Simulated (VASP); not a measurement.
# CoPtO2 (R-3m) in VASP: single point with PBE+U

Aim: the single point of CoPtO2 with PBE+U.

Everything below comes from runs of VASP 6.6.1. Logs are shortened: lines on timing, memory, paths and dates and some standing lists are left out, and cuts for length are marked.

## 1. The cell of the first run

Symmetry: R-3m, No. 166, trigonal system. The conventional cell has a = 3.056 Å, b = 3.056 Å, c = 18.079 Å, α = 90.00°, β = 90.00°, γ = 120.00°. Within 2.6 Å of Pt (site symmetry -3m) lie 2 O at 1.97 Å. Within 2.7 Å of Co (site symmetry -3m) lie 6 O at 2.05 Å. O (site symmetry 3m) has 1 Pt at 1.97 Å and 3 Co at 2.05 Å within 2.6 Å.

## 2. Single point, PBE+U, collinear spin, ferrimagnetic start (12.19 Å³/atom)

Input file INCAR:

```
SYSTEM = CoPtO2
ALGO = Normal
EDIFF = 1E-6
ENCUT = 700
GGA = PE
GGA_COMPAT = .False.
ISIF = 2
ISMEAR = 0
ISPIN = 2
LASPH = .True.
LCHARG = .False.
LDAU = .True.
LDAUJ = 0 0 0
LDAUL = -1 2 -1
LDAUPRINT = 1
LDAUTYPE = 2
LDAUU = 0 3.3 0
LMAXMIX = 4
LORBIT = 11
LREAL = .False.
LWAVE = .False.
MAGMOM = -0.3 2.51 -0.12 -0.12
NBANDS = 36
NELM = 200
PREC = Accurate
SIGMA = 0.05
```

Input file KPOINTS:

```
k-points
0
Gamma
  8 8 8
  0 0 0
```

Input file POSCAR:

```
CoPtO2
1.0
    1.5280828765      0.8822390601      6.0264207024
   -1.5280828765      0.8822390601      6.0264207024
    0.0000000000     -1.7644781202      6.0264207024
Pt Co O
1 1 2
Direct
    0.0000000000      0.0000000000      0.0000000000
    0.5000000000      0.5000000000      0.5000000000
    0.1087056811      0.1087056811      0.1087056811
    0.8912943189      0.8912943189      0.8912943189
```

Potentials or basis: VASP PAW PBE potentials, release 64 (Pt_sv_GW, Co_sv, O).

Launch:

```sh
cat potpaw_PBE.64/Pt_sv_GW/POTCAR potpaw_PBE.64/Co_sv/POTCAR potpaw_PBE.64/O/POTCAR > POTCAR
mpirun -np 1 vasp_std > vasp.out
```

OUTCAR:

```text
SYSTEM = CoPtO2
   EDIFF = 1E-6
   ENCUT = 700
   GGA = PE
   ISIF = 2
   ISMEAR = 0
   ISPIN = 2
   LASPH = .True.
   LORBIT = 11
   LREAL = .False.
   NELM = 200
   PREC = Accurate

 ion  position               nearest neighbor table
   1  0.000  0.000  0.000-   3 1.97   4 1.97
   2  0.500  0.500  0.500-   3 2.05   3 2.05   4 2.05   4 2.05   3 2.05   4 2.05
   3  0.109  0.109  0.109-   1 1.97   2 2.05   2 2.05   2 2.05
   4  0.891  0.891  0.891-   1 1.97   2 2.05   2 2.05   2 2.05

  LATTYP: Found a trigonal (rhomboedric) cell.
 ALAT       =     6.2794211134
 COS(alpha) =     0.8815637642

  Lattice vectors:

 A1 = (   1.5280828765,   0.8822390601,   6.0264207024)
 A2 = (  -1.5280828765,   0.8822390601,   6.0264207024)
 A3 = (   0.0000000000,  -1.7644781202,   6.0264207024)

Analysis of symmetry for initial positions (statically):
=====================================================================
 Subroutine PRICEL returns:
 Original cell was already a primitive cell.

 Routine SETGRP: Setting up the symmetry group for a
 trigonal (rhombohedral) supercell.

 Subroutine GETGRP returns: Found 12 space group operations
 (whereof 12 operations were pure point group operations)
 out of a pool of 12 trial point group operations.

The static configuration has the point symmetry D_3d.

Analysis of symmetry for dynamics (positions and initial velocities):
=====================================================================
 Subroutine PRICEL returns:
 Original cell was already a primitive cell.

 Routine SETGRP: Setting up the symmetry group for a
 trigonal (rhombohedral) supercell.

 Subroutine GETGRP returns: Found 12 space group operations
 (whereof 12 operations were pure point group operations)
 out of a pool of 12 trial point group operations.

The dynamic configuration has the point symmetry D_3d.

Analysis of structural, dynamic, and magnetic symmetry:
=====================================================================
 Subroutine PRICEL returns:
 Original cell was already a primitive cell.

 Routine SETGRP: Setting up the symmetry group for a
 trigonal (rhombohedral) supercell.

 Subroutine GETGRP returns: Found 12 space group operations
 (whereof 12 operations were pure point group operations)
 out of a pool of 12 trial point group operations.

The overall configuration has the point symmetry D_3d.

 Subroutine INISYM returns: Found 12 space group operations
 (whereof 12 operations are pure point group operations),
 and found     1 'primitive' translations

----------------------------------------------------------------------------------------

                                     Primitive cell

  volume of cell :      48.7466

  direct lattice vectors                    reciprocal lattice vectors
     1.528082877  0.882239060  6.026420702     0.327207384  0.188913271  0.055311992
    -1.528082877  0.882239060  6.026420702    -0.327207384  0.188913271  0.055311992
     0.000000000 -1.764478120  6.026420702     0.000000000 -0.377826542  0.055311992

  length of vectors
     6.279421113  6.279421113  6.279421113     0.381853784  0.381853784  0.381853784

  position of ions in fractional coordinates (direct lattice)
     0.000000000  0.000000000  0.000000000
     0.500000000  0.500000000  0.500000000
     0.108705681  0.108705681  0.108705681
     0.891294319  0.891294319  0.891294319

  ion indices of the primitive-cell ions
   primitive index   ion index
                 1           1
                 2           2
                 3           3
                 4           4

----------------------------------------------------------------------------------------

 KPOINTS: k-points

Automatic generation of k-mesh.
 Grid dimensions read from file:
 generate k-points for:    8    8    8

 Generating k-lattice:

  Cartesian coordinates                     Fractional coordinates (reciprocal lattice)
     0.040900923  0.023614159  0.006913999     0.125000000 -0.000000000  0.000000000
    -0.040900923  0.023614159  0.006913999    -0.000000000  0.125000000  0.000000000
     0.000000000 -0.047228318  0.006913999     0.000000000  0.000000000  0.125000000

  Length of vectors
     0.047731723  0.047731723  0.047731723

  Shift w.r.t. Gamma in fractional coordinates (k-lattice)
     0.000000000  0.000000000  0.000000000

 Subroutine IBZKPT returns following result:
 ===========================================

 Found     65 irreducible k-points:

 Following reciprocal coordinates:
            Coordinates               Weight
  0.000000  0.000000  0.000000      1.000000
  0.125000  0.000000  0.000000      6.000000
  0.250000  0.000000  0.000000      6.000000
  0.375000  0.000000  0.000000      6.000000
  0.500000  0.000000  0.000000      3.000000
  0.125000  0.125000  0.000000      6.000000
[... 16 lines left out ...]
  0.250000  0.125000  0.125000      6.000000
  0.375000  0.125000  0.125000      6.000000
 [... further k-points ...]
   k-points           NKPTS =     65   k-points in BZ     NKDIM =     65   number of bands    NBANDS=     36
   number of dos      NEDOS =    301   number of ions     NIONS =      4
   total plane-waves  NPLWV = 157464
   dimension x,y,z NGX =    54 NGY =   54 NGZ =   54
   dimension x,y,z NGXF=   108 NGYF=  108 NGZF=  108
   ions per type =               1   1   2
   NGX,Y,Z   is equivalent  to a cutoff of  14.30, 14.30, 14.30 a.u.
   NGXF,Y,Z  is equivalent  to a cutoff of  28.59, 28.59, 28.59 a.u.
 SYSTEM =  CoPtO2
   PREC   = accura    normal or accurate (medium, high low for compatibility)
   ISTART =      0    job   : 0-new  1-cont  2-samecut
   ICHARG =      2    charge: 1-file 2-atom 10-const
   ISPIN  =      2    spin polarized calculation?
   LNONCOLLINEAR =      F non collinear calculations
   LSORBIT =      F    spin-orbit coupling
   LASPH  =      T    aspherical Exc in radial PAW
   ENCUT  =  700.0 eV  51.45 Ry    7.17 a.u.  13.55 13.55 13.55*2*pi/ulx,y,z
   NELM   =    200;   NELMIN=  2; NELMDL= -5     # of ELM steps
   EDIFF  = 0.1E-05   stopping-criterion for ELM
   LREAL  =      F    real-space projection
   EDIFFG = 0.1E-04   stopping-criterion for IOM
   NSW    =      0    number of steps for IOM
   IBRION =     -1    ionic relax: 0-MD 1-quasi-New 2-CG
   NFREE  =      0    steps in history (QN), initial steepest desc. (CG)
   ISIF   =      2    stress and relaxation
   ISYM   =      2    0-nonsym 1-usesym 2-fastsym
   POTIM  = 0.5000    time-step for ionic-motion
   TEBEG  =    0.0;   TEEND  =   0.0 temperature during run
   PSTRESS=    0.0 pullay stress
   NELECT =      47.0000    total number of electrons
   NUPDOWN=      -1.0000    fix difference up-down
   EMIN   =  10.00;   EMAX   =-10.00  energy-range for DOS
   EFERMI =   0.00;   METHOD = LEGACY
   ISMEAR =     0;   SIGMA  =   0.05  broadening in eV -4-tet -1-fermi 0-gaus
   EFERMI_NEDOS =   21; number of points for ismear=-14 and -15
   IALGO  =     38    algorithm
   IMIX   =      4    mixing-type and parameters
     AMIX     =   0.40;   BMIX     =  1.00
     AMIX_MAG =   1.60;   BMIX_MAG =  1.00
  volume/ion in A,a.u.               =      12.19        82.24
  Fermi-wavevector in a.u.,A,eV,Ry     =   1.617308  3.056270 35.588571  2.615686
  Thomas-Fermi vector in A             =   2.711754
   LORBIT       =     11    0 simple, 1 ext, 2 COOP (PROOUT), +10 PAW based schemes
 LDA+U is selected, type is set to LDAUTYPE =  2
   angular momentum for each species LDAUL =    -1    2   -1
   U (eV)           for each species LDAUU =   0.0  3.3  0.0
   J (eV)           for each species LDAUJ =   0.0  0.0  0.0
   GGA     = PE    functional components
   LHFCALC =     F    Hartree Fock is set to
   AEXX    =    0.0000 exact exchange contribution
   IVDW    =     0    specifies the selected vdW correction
   LEPSILON=     F    determine dielectric tensor
   LRPA    =     F    only Hartree local field effects (RPA)
 spin polarized calculation
 Gauss-broadening in eV      SIGMA  =   0.05
  energy-cutoff  :      700.00
  volume of cell :       48.75
 maximum number of plane-waves:      2079
   NGX = 27   NGY = 27   NGZ = 27

atom =   2  type =  2  l = 2

 onsite density matrix

spin component  1

  0.9355  0.0000 -0.0000 -0.0026 -0.0000
  0.0000  0.9386 -0.0000  0.0000 -0.0026
 -0.0000 -0.0000  0.9289  0.0000  0.0000
 -0.0026  0.0000  0.0000  0.9386 -0.0000
 -0.0000 -0.0026  0.0000 -0.0000  0.9355

spin component  2

  0.3255 -0.0000  0.0000 -0.0663  0.0000
 -0.0000  0.1449 -0.0000 -0.0000 -0.0663
  0.0000 -0.0000  0.9148 -0.0000  0.0000
 -0.0663 -0.0000 -0.0000  0.1449  0.0000
  0.0000 -0.0663  0.0000  0.0000  0.3255

 occupancies and eigenvectors

  o =  0.1232  v =  0.0000  0.0000  0.0000  0.0000  0.0000  0.3114  0.0000  0.0000  0.9503  0.0000      0.0000  0.0000  0.0000  0.0000  0.0000  0.0000  0.0000  0.0000  0.0000  0.0000
  o =  0.1232  v =  0.0000  0.0000  0.0000  0.0000  0.0000  0.0000 -0.9503  0.0000  0.0000 -0.3114      0.0000  0.0000  0.0000  0.0000  0.0000  0.0000  0.0000  0.0000  0.0000  0.0000
  o =  0.3472  v =  0.0000  0.0000  0.0000  0.0000  0.0000 -0.9503 -0.0000 -0.0000  0.3114  0.0000      0.0000  0.0000  0.0000  0.0000  0.0000  0.0000  0.0000  0.0000  0.0000  0.0000
  o =  0.3472  v =  0.0000  0.0000  0.0000  0.0000  0.0000  0.0000 -0.3114 -0.0000 -0.0000  0.9503      0.0000  0.0000  0.0000  0.0000  0.0000  0.0000  0.0000  0.0000  0.0000  0.0000
  o =  0.9148  v =  0.0000  0.0000  0.0000  0.0000  0.0000  0.0000 -0.0000  1.0000 -0.0000  0.0000      0.0000  0.0000  0.0000  0.0000  0.0000  0.0000  0.0000  0.0000  0.0000  0.0000
  o =  0.9289  v =  0.0000 -0.0000  1.0000 -0.0000 -0.0000  0.0000  0.0000  0.0000  0.0000  0.0000      0.0000  0.0000  0.0000  0.0000  0.0000  0.0000  0.0000  0.0000  0.0000  0.0000
  o =  0.9340  v = -0.8697  0.0000 -0.0000 -0.4936 -0.0000  0.0000  0.0000  0.0000  0.0000  0.0000      0.0000  0.0000  0.0000  0.0000  0.0000  0.0000  0.0000  0.0000  0.0000  0.0000
  o =  0.9340  v =  0.0000  0.4936  0.0000 -0.0000  0.8697  0.0000  0.0000  0.0000  0.0000  0.0000      0.0000  0.0000  0.0000  0.0000  0.0000  0.0000  0.0000  0.0000  0.0000  0.0000
  o =  0.9401  v = -0.4936  0.0000  0.0000  0.8697  0.0000  0.0000  0.0000  0.0000  0.0000  0.0000      0.0000  0.0000  0.0000  0.0000  0.0000  0.0000  0.0000  0.0000  0.0000  0.0000
  o =  0.9401  v =  0.0000 -0.8697  0.0000 -0.0000  0.4936  0.0000  0.0000  0.0000  0.0000  0.0000      0.0000  0.0000  0.0000  0.0000  0.0000  0.0000  0.0000  0.0000  0.0000  0.0000

 number of electron      47.0000001 magnetization       3.1210756

 Free energy of the ion-electron system (eV)
  ---------------------------------------------------
  ext. energy  EPLUGINS =         0.00000000
  ---------------------------------------------------
  free energy    TOTEN  =       -23.35428079 eV

  energy without entropy =      -23.34983301  energy(sigma->0) =      -23.35205690

 E-fermi :   6.4998     XC(G=0): -11.9689

 val. band max:        6.4941440448   @ k =  -0.2500   0.2500   0.0000
 cond. band min:       6.5014880247   @ k =  -0.1250   0.2500   0.1250
 fundamental gap:      0.0073439799
 Fermi energy:         6.4998365270

 spin component 1

 k-point     1 :       0.0000    0.0000    0.0000
  band No.  band energies     occupation
      1     -91.7076      1.00000
      2     -91.6224      1.00000
      3     -55.2048      1.00000
      4     -55.2048      1.00000
      5     -54.3386      1.00000
      6     -46.2061      1.00000
[... 27 lines left out ...]
     34      22.9623      0.00000
     35      25.2774      0.00000
[... 1788 lines left out ...]
     34      22.5653      0.00000
     35      23.2135      0.00000

 [... further k-points ...]

 [bands above 35 left out]

------------------------ aborting loop because EDIFF is reached ----------------------------------------

  FORCE on cell =-STRESS in cart. coord.  units (eV):
  Direction    XX          YY          ZZ          XY          YZ          ZX
  --------------------------------------------------------------------------------------
  -------------------------------------------------------------------------------------
  Total       -2.9686528     -2.9686528      0.3308111      0.0000000     -0.0000000      0.0000000
  in kB      -97.5722003    -97.5722003     10.8729359      0.0000000     -0.0000000      0.0000000
  external PRESSURE =     -61.4238216 kB  Pullay stress =       0.0000000 kB

 VOLUME and BASIS-vectors are now :
 -----------------------------------------------------------------------------
  energy-cutoff  :      700.00
  volume of cell :       48.75
      direct lattice vectors                 reciprocal lattice vectors
     1.528082877  0.882239060  6.026420702     0.327207384  0.188913271  0.055311992
    -1.528082877  0.882239060  6.026420702    -0.327207384  0.188913271  0.055311992
     0.000000000 -1.764478120  6.026420702     0.000000000 -0.377826542  0.055311992

 POSITION                                       TOTAL-FORCE (eV/Angst)
 -----------------------------------------------------------------------------------
      0.00000      0.00000      0.00000         0.000000     -0.000000     -0.000000
      0.00000      0.00000      9.03963         0.000000      0.000000      0.000000
      0.00000      0.00000      1.96532         0.000000     -0.000000      0.332145
      0.00000      0.00000     16.11394         0.000000     -0.000000     -0.332145
 -----------------------------------------------------------------------------------
    total drift:                                0.000000      0.000000     -0.000000

  FREE ENERGIE OF THE ION-ELECTRON SYSTEM (eV)
  ---------------------------------------------------
  free  energy   TOTEN  =       -23.3542807911 eV

  energy  without entropy=      -23.3498330054  energy(sigma->0) =      -23.35205690

 total charge

# of ion       s       p       d       f       tot
--------------------------------------------------
    1        4.135   6.066   7.391   0.031  17.624
    2        2.171   6.093   6.509   0.000  14.773
    3        1.557   3.433   0.000   0.000   4.990
    4        1.557   3.433   0.000   0.000   4.990
--------------------------------------------------
tot          9.421  19.025  13.900   0.031  42.377

 magnetization (x)

# of ion       s       p       d       f       tot
--------------------------------------------------
    1       -0.007   0.001  -0.156   0.001  -0.161
    2        0.012   0.012   2.818   0.000   2.841
    3        0.014   0.153   0.000   0.000   0.167
    4        0.014   0.153   0.000   0.000   0.167
--------------------------------------------------
tot          0.032   0.320   2.662   0.001   3.014
```

Wall time 24 min (1 thread of AMD EPYC 9R45 (Zen 5), shared host); peak memory 0.68 GiB.

What came out:

```
Free energy                                           : -23.3543 eV
Pressure                                              : -6.1 GPa
Largest force                                         : 0.332 eV/Å
Net moment                                            : 3.12 μB per cell
Site moments                                          : Pt -0.16; Co +2.84; O +0.17 μB
Valence electrons inside the program's atomic spheres : Pt 17.62; Co 14.77; O 4.99
```

Forces on the atoms (eV/Å):
```
Pt   0.000  0.000  0.000
Co   0.000  0.000  0.000
O    0.000  0.000  0.332
O    0.000  0.000 -0.332
```

Stress tensor (GPa, compression positive):
```
-9.76  0.00  0.00
 0.00 -9.76  0.00
 0.00  0.00  1.09
```

Levels at points of the mesh, in eV from the Fermi level:
Spin up:
```
           k point  band 21  band 22  band 23  band 24  band 25  band 26  band 27  band 28  band 29  band 30
(0.00, 0.00, 0.00)    -2.46    -2.46    -2.11    -2.11     0.43     0.43     2.85     5.39     7.76    11.91
(0.50, 0.00, 0.00)    -1.79    -1.35    -1.20    -0.67     0.02     1.57     3.09     6.52     8.36    11.02
(0.50, 0.50, 0.00)    -3.24    -2.73    -1.56     0.02     0.38     1.83     3.19     7.33     8.29     9.65
(0.50, 0.50, 0.50)    -2.11    -2.11    -1.08    -1.08    -0.11    -0.11     3.85     5.24     7.82    10.44
```
Spin down:
```csv
k point,band 19,band 20,band 21,band 22,band 23,band 24,band 25,band 26
"(0.00, 0.00, 0.00)",-2.20,-2.20,-1.34,-1.34,0.49,0.49,2.37,2.37
"(0.50, 0.00, 0.00)",-1.31,-0.67,-0.08,0.08,0.27,1.54,1.79,2.44
"(0.50, 0.50, 0.00)",-1.92,-1.20,-0.20,-0.08,0.21,1.49,2.19,2.76
"(0.50, 0.50, 0.50)",-2.20,-1.80,-0.07,-0.07,0.32,0.32,1.97,1.97
```

Eigenvalues of the final occupation matrices:
| site | spin | trace | eigenvalues |
| --- | --- | --- | --- |
| site 2 d | 1 | 4.68 | 0.93 0.93 0.93 0.94 0.94 |
| site 2 d | 2 | 1.86 | 0.12 0.12 0.35 0.35 0.91 |

Caveat: the stress differs along the axes, from -10 to 1 GPa; spin-orbit coupling is left out, which moves the levels of the heavy elements; a cell with one magnetic atom can't hold antiferromagnetic order, which such compounds often take. The state reached can hang on the start; a lower one may exist.
